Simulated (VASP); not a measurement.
# KNa3H4 in VASP: notebook

The runs below take KNa3H4 through single point, with LDA.

Program: VASP 6.6.1. These are calculated values, not measurements. Logs are shortened: lines on timing, memory, paths and dates and some standing lists are left out, and cuts for length are marked.

### 1 The cell of the first run

The structure is orthorhombic, space group Pmm2 (No. 25). Conventional cell: a = 5.119 Å, b = 5.119 Å, c = 5.119 Å, α = 90.00°, β = 90.00°, γ = 90.00°. K (site symmetry mm2) has 6 H at 2.56 Å within 3.4 Å. Within 3.4 Å of Na (site symmetry mm2) lie 6 H at 2.56 Å. Within 3.4 Å of Na (site symmetry mm2) lie 6 H at 2.54 to 2.58 Å. Within 3.4 Å of Na (site symmetry mm2) lie 6 H at 2.56 Å. H (site symmetry mm2) has 6 Na at 2.56 Å within 3.4 Å. H (site symmetry mm2) has 2 K at 2.56 Å and 4 Na at 2.56 Å within 3.4 Å. H (site symmetry mm2) has 2 K at 2.56 Å and 4 Na at 2.56 Å within 3.4 Å. H (site symmetry mm2) has 4 Na at 2.54 to 2.58 Å and 2 K at 2.56 Å within 3.4 Å.

### 2 Single point, LDA

INCAR

```
SYSTEM = KNa3H4
PREC     = Accurate       ! precision mode
ENCUT    = 500            ! plane-wave cutoff, eV
EDIFF    = 1E-6           ! SCF threshold, eV
ISMEAR   = 0              ! smearing method
SIGMA    = 0.01           ! smearing width, eV
LREAL    = .FALSE.        ! projectors in reciprocal space
LASPH    = .TRUE.         ! aspherical terms in the spheres
NELM     = 120            ! most SCF steps
ALGO     = Normal         ! electronic algorithm
ISIF     = 2              ! what is computed and relaxed
LWAVE    = .FALSE.        ! write WAVECAR
LCHARG   = .TRUE.         ! write CHGCAR
GGA      = CA             ! functional
LELF     = .TRUE.         ! ELF
LVHAR    = .TRUE.       
NBANDS   = 27             ! bands
GGA_COMPAT= .FALSE.
```

KPOINTS

```
regular mesh
0
G
  4 4 4
  0 0 0
```

POSCAR

```
KNa3H4
1.0
    5.1186400000      0.0000000000      0.0000000000
    0.0000000000      5.1186400000      0.0000000000
    0.0000000000      0.0000000000      5.1186400000
K Na H
1 3 4
Direct
    0.5000000000      0.5000000000      0.5000000000
    0.0000000000      0.0000000000      0.5000000000
    0.0000000000      0.5000000000      0.0000000000
    0.5000000000      0.0000000000      0.0000000000
    0.0000000000      0.0000000000      0.0000000000
    0.5000000000      0.5000000000      0.0000000000
    0.5000000000      0.0000000000      0.5000000000
    0.0000000000      0.5000000000      0.5039072879
```

Potentials or basis: VASP PAW LDA potentials, release 64 (K_sv, Na_pv, H).

The run is started by

```sh
$ cat potpaw_LDA.64/K_sv/POTCAR potpaw_LDA.64/Na_pv/POTCAR potpaw_LDA.64/H/POTCAR > POTCAR
$ mpirun -np 1 vasp_std > vasp.out
```

OUTCAR:

```text
SYSTEM = KNa3H4
   PREC = Accurate
   ENCUT = 500
   EDIFF = 1E-6
   ISMEAR = 0
   LREAL = .FALSE.
   LASPH = .TRUE.
   NELM = 120
   ISIF = 2
   GGA = CA

 ion  position               nearest neighbor table
   1  0.500  0.500  0.500-
   2  0.000  0.000  0.500-
   3  0.000  0.500  0.000-
   4  0.500  0.000  0.000-
   5  0.000  0.000  0.000-
   6  0.500  0.500  0.000-
   7  0.500  0.000  0.500-
   8  0.000  0.500  0.504-

  LATTYP: Found a simple cubic cell.
 ALAT       =     5.1186400000

  Lattice vectors:

 A1 = (   5.1186400000,   0.0000000000,   0.0000000000)
 A2 = (   0.0000000000,   5.1186400000,   0.0000000000)
 A3 = (   0.0000000000,   0.0000000000,   5.1186400000)

Analysis of symmetry for initial positions (statically):
=====================================================================
 Subroutine PRICEL returns:
 Original cell was already a primitive cell.

 Routine SETGRP: Setting up the symmetry group for a
 simple cubic supercell.

 Subroutine GETGRP returns: Found  4 space group operations
 (whereof  4 operations were pure point group operations)
 out of a pool of 48 trial point group operations.

The static configuration has the point symmetry C_2v.

Analysis of symmetry for dynamics (positions and initial velocities):
=====================================================================
 Subroutine PRICEL returns:
 Original cell was already a primitive cell.

 Routine SETGRP: Setting up the symmetry group for a
 simple cubic supercell.

 Subroutine GETGRP returns: Found  4 space group operations
 (whereof  4 operations were pure point group operations)
 out of a pool of 48 trial point group operations.

The dynamic configuration has the point symmetry C_2v.

 Subroutine INISYM returns: Found  4 space group operations
 (whereof  4 operations are pure point group operations),
 and found     1 'primitive' translations

----------------------------------------------------------------------------------------

                                     Primitive cell

  volume of cell :     134.1108

  direct lattice vectors                    reciprocal lattice vectors
     5.118640000  0.000000000  0.000000000     0.195364394  0.000000000  0.000000000
     0.000000000  5.118640000  0.000000000     0.000000000  0.195364394  0.000000000
[... 100 lines left out ...]
   NSW    =      0    number of steps for IOM
   IBRION =     -1    ionic relax: 0-MD 1-quasi-New 2-CG
   NFREE  =      0    steps in history (QN), initial steepest desc. (CG)
   ISIF   =      2    stress and relaxation
   ISYM   =      2    0-nonsym 1-usesym 2-fastsym
   POTIM  = 0.5000    time-step for ionic-motion
   TEBEG  =    0.0;   TEEND  =   0.0 temperature during run
   PSTRESS=    0.0 pullay stress
   NELECT =      34.0000    total number of electrons
   NUPDOWN=      -1.0000    fix difference up-down
   EMIN   =  10.00;   EMAX   =-10.00  energy-range for DOS
   EFERMI =   0.00;   METHOD = LEGACY
   ISMEAR =     0;   SIGMA  =   0.01  broadening in eV -4-tet -1-fermi 0-gaus
   EFERMI_NEDOS =   21; number of points for ismear=-14 and -15
   IALGO  =     38    algorithm
   IMIX   =      4    mixing-type and parameters
     AMIX     =   0.40;   BMIX     =  1.00
     AMIX_MAG =   1.60;   BMIX_MAG =  1.00
  volume/ion in A,a.u.               =      16.76       113.13
  Fermi-wavevector in a.u.,A,eV,Ry     =   1.036128  1.957997 14.606674  1.073560
  Thomas-Fermi vector in A             =   2.170504
   LORBIT       =      0    0 simple, 1 ext, 2 COOP (PROOUT), +10 PAW based schemes
   GGA     = CA    functional components
   LHFCALC =     F    Hartree Fock is set to
   AEXX    =    0.0000 exact exchange contribution
   IVDW    =     0    specifies the selected vdW correction
   LEPSILON=     F    determine dielectric tensor
   LRPA    =     F    only Hartree local field effects (RPA)
 non-spin polarized calculation
 Gauss-broadening in eV      SIGMA  =   0.01
  energy-cutoff  :      500.00
  volume of cell :      134.11
 maximum number of plane-waves:      3448
 NGX is ok and might be reduce to    40

 number of electron      34.0000007 magnetization

 Free energy of the ion-electron system (eV)
  ---------------------------------------------------
  ext. energy  EPLUGINS =         0.00000000
  ---------------------------------------------------
  free energy    TOTEN  =       -20.89589825 eV

  energy without entropy =      -20.89589825  energy(sigma->0) =      -20.89589825

 E-fermi :  -1.2554     XC(G=0):  -7.9393

 val. band max:       -1.3328824095   @ k =   0.0000   0.0000   0.5000
 cond. band min:       1.2584465027   @ k =   0.5000   0.5000   0.5000
 fundamental gap:      2.5913289123
 Fermi energy:        -1.2554325449

 k-point     1 :       0.0000    0.0000    0.0000
  band No.  band energies     occupation
      1     -29.4795      2.00000
      2     -24.1002      2.00000
      3     -24.1002      2.00000
      4     -24.1001      2.00000
      5     -24.0791      2.00000
      6     -24.0790      2.00000
[... 709 lines left out ...]
     26       6.7299      0.00000
     27       9.1100      0.00000

 [... further k-points ...]

------------------------ aborting loop because EDIFF is reached ----------------------------------------

  FORCE on cell =-STRESS in cart. coord.  units (eV):
  Direction    XX          YY          ZZ          XY          YZ          ZX
  --------------------------------------------------------------------------------------
  -------------------------------------------------------------------------------------
  Total       -1.6827878     -1.6822140     -1.6810133      0.0000000      0.0000000      0.0000000
  in kB      -20.1037089    -20.0968538    -20.0825093      0.0000000      0.0000000      0.0000000
  external PRESSURE =     -20.0943573 kB  Pullay stress =       0.0000000 kB

 VOLUME and BASIS-vectors are now :
 -----------------------------------------------------------------------------
  energy-cutoff  :      500.00
  volume of cell :      134.11
      direct lattice vectors                 reciprocal lattice vectors
     5.118640000  0.000000000  0.000000000     0.195364394  0.000000000  0.000000000
     0.000000000  5.118640000  0.000000000     0.000000000  0.195364394  0.000000000
     0.000000000  0.000000000  5.118640000     0.000000000  0.000000000  0.195364394

 POSITION                                       TOTAL-FORCE (eV/Angst)
 -----------------------------------------------------------------------------------
      2.55932      2.55932      2.55932         0.000000      0.000000      0.003960
      0.00000      0.00000      2.55932         0.000000      0.000000      0.007186
      0.00000      2.55932      0.00000         0.000000      0.000000     -0.007118
      2.55932      0.00000      0.00000         0.000000      0.000000     -0.001812
      0.00000      0.00000      0.00000         0.000000      0.000000      0.008478
      2.55932      2.55932      0.00000         0.000000      0.000000      0.004394
      2.55932      0.00000      2.55932         0.000000      0.000000     -0.000946
      0.00000      2.55932      2.57932         0.000000      0.000000     -0.014141
 -----------------------------------------------------------------------------------
    total drift:                               -0.000000      0.000000     -0.000028

  FREE ENERGIE OF THE ION-ELECTRON SYSTEM (eV)
  ---------------------------------------------------
  free  energy   TOTEN  =       -20.8958982533 eV

  energy  without entropy=      -20.8958982533  energy(sigma->0) =      -20.89589825
```

OSZICAR:

```text
N       E                     dE             d eps       ncg     rms          rms(c)
DAV:   1     0.284926173886E+03    0.28493E+03   -0.15988E+04  1458   0.120E+03
DAV:   2    -0.163848120475E+01   -0.28656E+03   -0.27520E+03  1475   0.364E+02
DAV:   3    -0.221666566557E+02   -0.20528E+02   -0.20437E+02  2336   0.101E+02
DAV:   4    -0.227454898628E+02   -0.57883E+00   -0.57604E+00  2234   0.146E+01
DAV:   5    -0.227627989024E+02   -0.17309E-01   -0.17304E-01  2234   0.149E+00    0.812E+00
DAV:   6    -0.212687279601E+02    0.14941E+01   -0.11529E+00  1650   0.467E+00    0.495E+00
DAV:   7    -0.208853162525E+02    0.38341E+00   -0.12053E+00  2111   0.348E+00    0.223E+00
DAV:   8    -0.208992154177E+02   -0.13899E-01   -0.11696E-01  1899   0.224E+00    0.767E-01
DAV:   9    -0.208960346380E+02    0.31808E-02   -0.82922E-03  2022   0.746E-01    0.186E-01
DAV:  10    -0.208959118334E+02    0.12280E-03   -0.11897E-03  1937   0.248E-01    0.268E-02
DAV:  11    -0.208959062303E+02    0.56031E-05   -0.56762E-05  2070   0.671E-02    0.422E-02
DAV:  12    -0.208958980872E+02    0.81431E-05   -0.19816E-05  1835   0.235E-02    0.356E-03
DAV:  13    -0.208958982533E+02   -0.16612E-06   -0.40303E-06  1581   0.885E-03
   1 F= -.20895898E+02 E0= -.20895898E+02  d E =-.224659E-29
```

It took 93 s on 1 thread of Intel Xeon 8481C, shared host; peak memory 0.25 GiB.

What came out:

| Property | Result |
| --- | --- |
| Free energy | -20.8959 eV |
| Pressure | -2.0 GPa |
| Largest force | 0.014 eV/Å |
| Band gap on the k mesh | 2.59 eV (least direct gap 3.15 eV) |

Forces in eV/Å, atoms in the order of the input:
```
K    0.000  0.000  0.004
Na   0.000  0.000  0.007
Na   0.000  0.000 -0.007
Na   0.000  0.000 -0.002
H    0.000  0.000  0.008
H    0.000  0.000  0.004
H    0.000  0.000 -0.001
H    0.000  0.000 -0.014
```

A k mesh can miss the band edges.

### 3 Single point, LDA

INCAR

```
PREC     = Accurate       # precision mode
ENCUT    = 500            # plane-wave cutoff, eV
EDIFF    = 1E-6           # SCF threshold, eV
ISMEAR   = 0              # smearing method
SIGMA    = 0.01           # smearing width, eV
LREAL    = False          # projectors in reciprocal space
LASPH    = True           # aspherical terms in the spheres
NELM     = 120            # most SCF steps
ALGO     = Normal         # electronic algorithm
ISIF     = 2              # what is computed and relaxed
LWAVE    = False          # write WAVECAR
LCHARG   = True           # write CHGCAR
GGA      = CA             # functional
LELF     = True           # ELF
LVHAR    = True         
NBANDS   = 27             # bands
GGA_COMPAT= False
```

KPOINTS

```
regular mesh
0
Gamma
  4 4 4
```

Changes to POSCAR since step 2:

```diff
@@ -15,2 +15,2 @@
     0.5000000000      0.0000000000      0.5000000000
-    0.0000000000      0.5000000000      0.5039072879
+    0.0000000000      0.5000000000      0.5000000000
```

Potentials or basis: VASP PAW LDA potentials, release 64 (K_sv, Na_pv, H).

The run is started by

```sh
$ cat potpaw_LDA.64/K_sv/POTCAR potpaw_LDA.64/Na_pv/POTCAR potpaw_LDA.64/H/POTCAR > POTCAR
$ mpirun -np 1 vasp_std > vasp.out
```

It took 60 s on 1 thread of Intel Xeon (Emerald Rapids), shared host; peak memory 0.21 GiB.

The run converged. Its results:

| Quantity | Value |
| --- | --- |
| Free energy | -20.8960 eV |
| Pressure | -2.0 GPa |
| Band gap on the k mesh | 2.59 eV (least direct gap 3.15 eV) |

Levels at points of the mesh, in eV from the valence-band top:
```
           k point  band 13  band 14  band 15  band 16  band 17  band 18  band 19  band 20  band 21  band 22
(0.00, 0.00, 0.00)   -11.95    -3.32    -0.62    -0.62    -0.24     4.25     4.25     4.25     7.13     7.13
(0.50, 0.00, 0.00)   -11.95    -2.13    -2.05    -0.47     0.00     4.56     4.56     5.90     5.90     6.09
(0.50, 0.50, 0.00)   -11.95    -1.41    -1.18    -0.88    -0.88     4.27     4.74     4.74     5.47     5.47
(0.50, 0.50, 0.50)   -11.99    -1.09    -0.56    -0.56    -0.56     2.59     2.59     2.59     4.64     8.10
```
